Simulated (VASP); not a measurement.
Set up this calculation in VASP 6.6.1, as the native input.

- Task: single point
- Functional: PBE
- Potentials or basis: VASP PAW PBE potentials, release 64 (In_d, As)
- Cutoff: 400 eV
- k mesh: 12 × 12 × 12
- Occupations: gaussian, width 0.1 eV
- Spin: no spin polarisation
- Dipole correction: no
- k mesh for the DOS: 18 × 18 × 18
- Occupations for the DOS: tetrahedron
- Further INCAR settings: ALGO = Normal; EDIFF = 1e-06

The system is InAs.

```
In As
1.0
     0.00000    3.05000    3.05000
     3.05000    0.00000    3.05000
     3.05000    3.05000    0.00000
In As
1 1
Direct
  0.00000 0.00000 0.00000
  0.25000 0.25000 0.25000
```

One way to write it, as run:

POSCAR

```
InAs
1.0
    0.0000000000      3.0500000000      3.0500000000
    3.0500000000      0.0000000000      3.0500000000
    3.0500000000      3.0500000000      0.0000000000
In As
1 1
Direct
    0.0000000000      0.0000000000      0.0000000000
    0.2500000000      0.2500000000      0.2500000000
```

INCAR.step1

```
PREC = Accurate
ENCUT = 400
EDIFF = 1E-6
ISMEAR = 0
SIGMA = 0.1
LREAL = F
LASPH = T
NELM = 120
ALGO = Normal
ISIF = 2
LWAVE = F
LCHARG = T
GGA = PE
NBANDS = 16
GGA_COMPAT = F
NEDOS = 2001
LORBIT = 11
```

KPOINTS.step1

```
Automatic mesh
0
Gamma
  12 12 12
```

INCAR.step2

```
PREC = Accurate
ENCUT = 400
EDIFF = 1E-6
ISMEAR = -5
SIGMA = 0.1
LREAL = F
LASPH = T
NELM = 120
ALGO = Normal
ISIF = 2
LWAVE = F
LCHARG = F
GGA = PE
LORBIT = 11
NEDOS = 2001
ICHARG = 11
GGA_COMPAT = F
```

KPOINTS.step2

```
Automatic mesh
0
Gamma
  18 18 18
```

Potentials or basis: VASP PAW PBE potentials, release 64 (In_d, As).

Command:

```bash
$ cat potpaw_PBE.64/In_d/POTCAR potpaw_PBE.64/As/POTCAR > POTCAR
$ cp INCAR.step1 INCAR
$ cp KPOINTS.step1 KPOINTS
$ mpirun -np 1 vasp_std > vasp.out
$ cp INCAR.step2 INCAR
$ cp KPOINTS.step2 KPOINTS
$ mpirun -np 1 vasp_std > vasp.out
```

It gave:

* Valence electrons inside the program's atomic spheres: In 11.44; As 2.80

Run time: 59 s on 1 thread of Intel Xeon 8481C, with other jobs on the host, peak memory 0.24 GiB.
